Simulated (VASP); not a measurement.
Write the native input for VASP 6.6.1 that does the following.

```
Task                   : single point
Functional             : PBEsol
Potentials or basis    : VASP PAW PBE potentials, release 64 (Fe)
Cutoff                 : 520 eV
k mesh                 : 18 × 18 × 18
Occupations            : fermi-dirac, width 0.1 eV
Spin                   : no spin polarisation
Dipole correction      : no
Further INCAR settings : ALGO = Normal; EDIFF = 1e-06; NBANDS = 10
```

The structure of Fe lies in POSCAR:

```
Fe
1.0
    0.0000000000      1.7689087526      1.7689087526
    1.7689087526      0.0000000000      1.7689087526
    1.7689087526      1.7689087526      0.0000000000
Fe
1
Direct
    0.0000000000      0.0000000000      0.0000000000
```

This cell differs from its parent crystal: volume scaled by 1.12.

These files were run (other wordings do the same):

INCAR

```
SYSTEM = Fe
PREC = Accurate ; ENCUT = 520
EDIFF = 1E-6 ; ISMEAR = -1
SIGMA = 0.1 ; LREAL = .FALSE.
LASPH = .TRUE. ; NELM = 60
ALGO = Normal ; ISIF = 2
LWAVE = .FALSE. ; LCHARG = .TRUE.
GGA = PS ; LELF = .TRUE.
LVHAR = .TRUE. ; NBANDS = 10
```

KPOINTS

```
regular mesh
0
G
  18 18 18
  0 0 0
```

Potentials or basis: VASP PAW PBE potentials, release 64 (Fe).

The run is started by

```console
$ cat potpaw_PBE.64/Fe/POTCAR > POTCAR
$ mpirun -np 1 vasp_std > vasp.out
```

It gave:

```json
{"Pressure": "-27.6 GPa", "Band gap on the k mesh": "zero (band 4 reaches 6.92 eV, above the bottom of band 5 at 5.17 eV)"}
```

Caveat: the PAW data sets were made with another functional, which shifts forces and pressure a little; the run has no spin polarisation.

Wall time 9.3 s on 1 thread of AMD EPYC 9R45 96-Core Processor (Zen 5), with other jobs on the host, peak memory 0.11 GiB.
